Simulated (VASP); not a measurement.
Set up this calculation in VASP 6.6.1, as the native input.

| Quantity | Value |
| --- | --- |
| Task | single point |
| Functional | LDA |
| Potentials or basis | VASP PAW LDA potentials, release 64 (Se, W_sv) |
| Cutoff | 400 eV |
| k mesh | 12 × 12 × 1 |
| Occupations | gaussian, width 0.04 eV |
| Spin | no spin polarisation |
| Dipole correction | yes |
| Further INCAR settings | ALGO = Normal; EDIFF = 1e-06; NBANDS = 20; NELMDL = -8 |

The structure of WSe2 lies in POSCAR:

```
WSe2
1.0
    3.2919521970      0.0000000000      0.0000000000
   -1.6459760985      2.8509142306      0.0000000000
    0.0000000000      0.0000000000     21.3600000000
Se W
2 1
Direct
    0.6666666667      0.3333333333      0.3474480638
    0.6666666667      0.3333333333      0.5018725707
    0.3333333333      0.6666666667      0.4246063919
```

These files were run (other wordings do the same):

INCAR

```
  PREC = Accurate
  ENCUT = 400
  EDIFF = 1E-6
  ISMEAR = 0
  SIGMA = 0.04
  LREAL = F
  LASPH = T
  NELM = 120
  ALGO = Normal
  ISIF = 2
  LWAVE = F
  LCHARG = F
  LDIPOL = T
  IDIPOL = 3
  DIPOL = 0.5 0.5 0.425
  NBANDS = 20
  GGA_COMPAT = F
  NELMDL = -8
```

KPOINTS

```
Automatic mesh
0
Gamma
  12 12 1
```

Potentials or basis: VASP PAW LDA potentials, release 64 (Se, W_sv).

Run with:

```bash
$ cat potpaw_LDA.64/Se/POTCAR potpaw_LDA.64/W_sv/POTCAR > POTCAR
$ mpirun -np 1 vasp_std > vasp.out
```

Results of the run:

| Item | Value |
| --- | --- |
| Largest force | 0.093 eV/Å |
| Band gap on the k mesh | 1.57 eV |

Caveat: spin-orbit coupling is left out, which moves the levels of the heavy elements.

Run time: 81 s on 1 thread of Intel Xeon 8481C, with other jobs on the host, peak memory 0.23 GiB.
